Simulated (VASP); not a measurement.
Input of a VASP 6.6.1 run:

File INCAR:

```
SYSTEM = BN
PREC = Accurate
ENCUT = 600
EDIFF = 1E-6
ISMEAR = 0
SIGMA = 0.1
LREAL = .False.
LASPH = .True.
NELM = 120
ALGO = Normal
ISIF = 2
LWAVE = .False.
LCHARG = .False.
NBANDS = 11
GGA_COMPAT = .False.
```

The input KPOINTS:

```
Automatic mesh
0
Gamma
  8 8 8
  0 0 0
```

POSCAR

```
BN
1.0
    0.0000000000      1.8130010000      1.8130010000
    1.8130010000      0.0000000000      1.8130010000
    1.8130010000      1.8130010000      0.0000000000
B N
1 1
Direct
    0.0000000000      0.0000000000      0.0000000000
    0.2500000000      0.2500000000      0.2500000000
```

Potentials or basis: VASP PAW LDA potentials, release 64 (B, N).

The run is started by

```console
$ cat potpaw_LDA.64/B/POTCAR potpaw_LDA.64/N/POTCAR > POTCAR
$ mpirun -np 1 vasp_std > vasp.out
```

(1) What does it give for the pressure?

(2) What does it give for the band gap on the k mesh?

Results:

(1) -13.6 GPa.

(2) 4.33 eV (least direct gap 8.64 eV).

Caveat: the cell stands under tension.

Time and hardware: the LDA single point behind this (2 atoms in its input) took 3.9 s of wall time on one MPI rank of Intel Xeon (Emerald Rapids). The host was shared, so the time is rough.
